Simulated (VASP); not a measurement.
Write the native input for VASP 6.6.1 that does the following.

| Property | Result |
| --- | --- |
| Task | single point |
| Functional | PBE |
| Potentials or basis | VASP PAW PBE potentials, release 64 (Mg, Ti_sv, N) |
| Cutoff | 600 eV |
| k mesh | 3 × 3 × 2 |
| Occupations | gaussian, width 0.15 eV |
| Spin | collinear spin |
| Starting moments | [0.0, 0.0, 0.0, 1.0, 0.0, 0.0, 0.0] μB |
| Dipole correction | no |
| Further INCAR settings | ALGO = Normal; EDIFF = 1e-06; NBANDS = 30 |

The structure of Mg3TiN3 lies in POSCAR:

```
Mg3TiN3
1.0
    3.4019035908      0.0000000000      0.0000000000
    0.0000000000      3.4019035908      0.0000000000
    0.0000000000      0.0000000000      8.1526304440
Mg Ti N
3 1 3
Direct
    0.0000000000      0.0000000000      0.8318520461
    0.0000000000      0.0000000000      0.1681479539
    0.0000000000      0.0000000000      0.5000000000
    0.5000000000      0.5000000000      0.5000000000
    0.5000000000      0.5000000000      0.2626228300
    0.5000000000      0.5000000000      0.7373771700
    0.5000000000      0.5000000000      0.0000000000
```

The cell was generated, and may not be a known phase.

The input as run:

INCAR

```
SYSTEM = Mg3TiN3
PREC = Accurate
ENCUT = 600
EDIFF = 1E-6
ISMEAR = 0
SIGMA = 0.15
LREAL = .FALSE.
LASPH = .TRUE.
NELM = 200
ALGO = Normal
ISIF = 2
LWAVE = .FALSE.
LCHARG = .TRUE.
ISPIN = 2
MAGMOM = 0 0 0 1 0 0 0
LORBIT = 11
LMAXMIX = 4
GGA = PE
LELF = .TRUE.
LVHAR = .TRUE.
NBANDS = 30
GGA_COMPAT = .FALSE.
```

KPOINTS

```
regular mesh
0
G
  3 3 2
  0 0 0
```

Potentials or basis: VASP PAW PBE potentials, release 64 (Mg, Ti_sv, N).

Command:

```bash
$ cat potpaw_PBE.64/Mg/POTCAR potpaw_PBE.64/Ti_sv/POTCAR potpaw_PBE.64/N/POTCAR > POTCAR
$ mpirun -np 1 vasp_std > vasp.out
```

It gave:

```json
{
  "Pressure": "-0.1 GPa",
  "Largest force": "0.052 eV/Å",
  "Net moment": "0.00 μB per cell",
  "Valence electrons inside the program's atomic spheres": "Mg 0.25, 0.57 (each value once); Ti 10.63; N 3.54, 3.37 (each value once)"
}
```

Caveat: the k points lie up to 0.62 Å⁻¹ apart.

It took 67 s on 1 thread of Intel Xeon 8481C, on a shared host, peak memory 0.28 GiB.
